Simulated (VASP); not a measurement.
# NaW (P4mm) in VASP: a series of runs, part 2 of 2

VASP 6.6.1.

### Step 3. Relaxation of cell and atoms, PBE

File INCAR:

```
SYSTEM = NaW
PREC = Accurate
ENCUT = 600
EDIFF = 1E-6
ISMEAR = 0
SIGMA = 0.1
LREAL = .False.
LASPH = .True.
NELM = 100
ALGO = Normal
ISIF = 3
LWAVE = .False.
LCHARG = .False.
GGA = PE
IBRION = 2
NSW = 90
EDIFFG = -0.04
```

File KPOINTS:

```
regular mesh
0
Gamma
  4 4 4
  0 0 0
```

File POSCAR:

```
NaW
1.0
    4.1863777100      0.0000000000      0.0000000000
    0.0000000000      4.1863777100      0.0000000000
    0.0000000000      0.0000000000      4.3980454400
Na W
1 1
Direct
    0.5000000000      0.5000000000      0.1495822000
    0.5000000000      0.5000000000      0.5455780200
```

Potentials or basis: VASP PAW PBE potentials, release 64 (Na_pv, W_sv).

Command:

```console
$ cat potpaw_PBE.64/Na_pv/POTCAR potpaw_PBE.64/W_sv/POTCAR > POTCAR
$ mpirun -np 1 vasp_std > vasp.out
```

OUTCAR:

```text
SYSTEM = NaW
   PREC = Accurate
   ENCUT = 600
   EDIFF = 1E-6
   ISMEAR = 0
   LREAL = .False.
   LASPH = .True.
   NELM = 100
   ISIF = 3
   GGA = PE
   IBRION = 2
   NSW = 90
   EDIFFG = -0.04

 ion  position               nearest neighbor table
   1  0.500  0.500  0.150-   2 1.74   2 2.66
   2  0.500  0.500  0.546-   1 1.74   1 2.66

  LATTYP: Found a simple tetragonal cell.
 ALAT       =     4.1863777100
 C/A-ratio  =     1.0505610685

  Lattice vectors:

 A1 = (   4.1863777100,   0.0000000000,   0.0000000000)
 A2 = (   0.0000000000,   4.1863777100,   0.0000000000)
 A3 = (   0.0000000000,   0.0000000000,   4.3980454400)

Analysis of symmetry for initial positions (statically):
=====================================================================
 Subroutine PRICEL returns:
 Original cell was already a primitive cell.

 Routine SETGRP: Setting up the symmetry group for a
 simple tetragonal supercell.

 Subroutine GETGRP returns: Found  8 space group operations
 (whereof  8 operations were pure point group operations)
 out of a pool of 16 trial point group operations.

The static configuration has the point symmetry C_4v.

Analysis of symmetry for dynamics (positions and initial velocities):
=====================================================================
 Subroutine PRICEL returns:
 Original cell was already a primitive cell.

 Routine SETGRP: Setting up the symmetry group for a
 simple tetragonal supercell.

 Subroutine GETGRP returns: Found  8 space group operations
 (whereof  8 operations were pure point group operations)
 out of a pool of 16 trial point group operations.

The dynamic configuration has the point symmetry C_4v.

 Subroutine INISYM returns: Found  8 space group operations
 (whereof  8 operations are pure point group operations),
 and found     1 'primitive' translations

[... 108 lines left out ...]
  volume/ion in A,a.u.               =      38.54       260.08
  Fermi-wavevector in a.u.,A,eV,Ry     =   1.061294  2.005555 15.324857  1.126345
  Thomas-Fermi vector in A             =   2.196705
   LORBIT       =      0    0 simple, 1 ext, 2 COOP (PROOUT), +10 PAW based schemes
   GGA     = PE    functional components
   LHFCALC =     F    Hartree Fock is set to
   AEXX    =    0.0000 exact exchange contribution
   IVDW    =     0    specifies the selected vdW correction
   LEPSILON=     F    determine dielectric tensor
   LRPA    =     F    only Hartree local field effects (RPA)
 conjugate gradient relaxation of ions
 non-spin polarized calculation
 Gauss-broadening in eV      SIGMA  =   0.10
  energy-cutoff  :      600.00
  volume of cell :       77.08
 maximum number of plane-waves:      2600
 NGX is ok and might be reduce to    36

--------------------------------------- Ionic step        1  -------------------------------------------

 number of electron      20.9999998 magnetization

 Free energy of the ion-electron system (eV)
  ---------------------------------------------------
  ext. energy  EPLUGINS =         0.00000000
  ---------------------------------------------------
  free energy    TOTEN  =         0.82557065 eV

  energy without entropy =        0.87605718  energy(sigma->0) =        0.85081391

------------------------ aborting loop because EDIFF is reached ----------------------------------------

  FORCE on cell =-STRESS in cart. coord.  units (eV):
  Direction    XX          YY          ZZ          XY          YZ          ZX
  --------------------------------------------------------------------------------------
  -------------------------------------------------------------------------------------
  Total       -4.4149385     -4.4149385     36.3685642      0.0000000      0.0000000      0.0000000
  in kB      -91.7695727    -91.7695727    755.9624216      0.0000000      0.0000000      0.0000000
  external PRESSURE =     190.8077587 kB  Pullay stress =       0.0000000 kB
[... 1019 lines left out ...]
      1     -68.9169      2.00000
      2     -33.6259      2.00000
      3     -33.6259      2.00000
      4     -33.1572      2.00000
      5     -20.4400      2.00000
      6     -20.4400      2.00000
      7     -20.0317      2.00000
      8       0.5822      2.00000
      9       3.5624      2.00000
     10       3.5624      2.00000
     11       6.0946      0.00000
     12      10.0465      0.00000
     13      11.0620      0.00000
     14      11.0620      0.00000

[... ionic steps 4 to 31 ...]

--------------------------------------- Ionic step       32  -------------------------------------------

 number of electron      21.0000020 magnetization

------------------------ aborting loop because EDIFF is reached ----------------------------------------
[... 67 lines left out ...]
--------------------------------------- Ionic step       34  -------------------------------------------

 number of electron      21.0000023 magnetization

 Free energy of the ion-electron system (eV)
  ---------------------------------------------------
  ext. energy  EPLUGINS =         0.00000000
  ---------------------------------------------------
  free energy    TOTEN  =       -11.12460250 eV

  energy without entropy =      -11.11485138  energy(sigma->0) =      -11.11972694

 E-fermi :   4.6608     XC(G=0):  -9.9794

 val. band max:        4.5601391419   @ k =   0.2500   0.2500   0.5000
 cond. band min:       4.6841524051   @ k =   0.5000   0.2500   0.5000
 fundamental gap:      0.1240132632
 Fermi energy:         4.6607887954
[... 333 lines left out ...]
  FREE ENERGIE OF THE ION-ELECTRON SYSTEM (eV)
  ---------------------------------------------------
  free  energy   TOTEN  =       -11.1246024957 eV

  energy  without entropy=      -11.1148513751  energy(sigma->0) =      -11.11972694

 reached required accuracy - stopping structural energy minimisation
```

OSZICAR:

```text
N       E                     dE             d eps       ncg     rms          rms(c)
DAV:   1     0.182350206597E+03    0.18235E+03   -0.13794E+04   592   0.161E+03
DAV:   2     0.922829482086E+01   -0.17312E+03   -0.17175E+03   534   0.414E+02
DAV:   3     0.909797981833E+00   -0.83185E+01   -0.80071E+01   686   0.863E+01
[... 372 lines left out ...]
DAV:   2    -0.111248441548E+02   -0.32967E-02   -0.70193E-02   504   0.264E+00    0.126E-01
DAV:   3    -0.111246463820E+02    0.19777E-03   -0.19409E-03   540   0.451E-01    0.740E-02
DAV:   4    -0.111246112228E+02    0.35159E-04   -0.13119E-04   552   0.135E-01    0.465E-02
DAV:   5    -0.111246030442E+02    0.81786E-05   -0.28871E-05   586   0.663E-02    0.210E-02
DAV:   6    -0.111246024957E+02    0.54851E-06   -0.24988E-06   462   0.191E-02
  34 F= -.11124602E+02 E0= -.11119727E+02  d E =-.256837E-02
```

CONTCAR:

```text
NaW
   1.00000000000000
     2.6735221026823783   -0.0000000000000000   -0.0000000000000000
    -0.0000000000000000    2.6735221026823783   -0.0000000000000000
     0.0000000000000000   -0.0000000000000000    5.9860306427108965
  Na              W
     1     1
Direct
     0.5000000000000000    0.5000000000000000    0.0975675942637445
     0.5000000000000000    0.5000000000000000    0.5975926257362535

  0.00000000E+00  0.00000000E+00  0.00000000E+00
  0.00000000E+00  0.00000000E+00  0.00000000E+00
```

Wall time 3.7 min (1 thread of Intel Xeon 6975P-C (Granite Rapids), shared host); peak memory 0.23 GiB.

Results:

```
Free energy                           : -11.1246 eV
Relaxed volume                        : 21.39 Å³/atom
Relaxed cell                          : a = 2.674 Å, b = 2.674 Å, c = 5.986 Å, α = 90.00°, β = 90.00°, γ = 90.00°
Space group after relaxing (to 0.1 Å) : P4/mmm (No. 123)
Pressure after relaxing               : 0.0 GPa
Band gap on the k mesh                : zero (an odd number of electrons rules out a gap without spin polarisation)
```

Final structure:
```
CELL_PARAMETERS angstrom
2.67352 0.00000 0.00000
0.00000 2.67352 0.00000
0.00000 0.00000 5.98603
ATOMIC_POSITIONS crystal
Na 0.50000 0.50000 0.09757
W 0.50000 0.50000 0.59759
```

Caveat: the k points lie up to 0.59 Å⁻¹ apart in the final cell, too coarse for converged energies and pressures of a metal; the volume moved by over 15 % at a fixed basis, so the end points are rough; spin-orbit coupling is left out, which moves the levels of the heavy elements.

The gap in the log of VASP goes by the Fermi energy; the results here count the filled bands.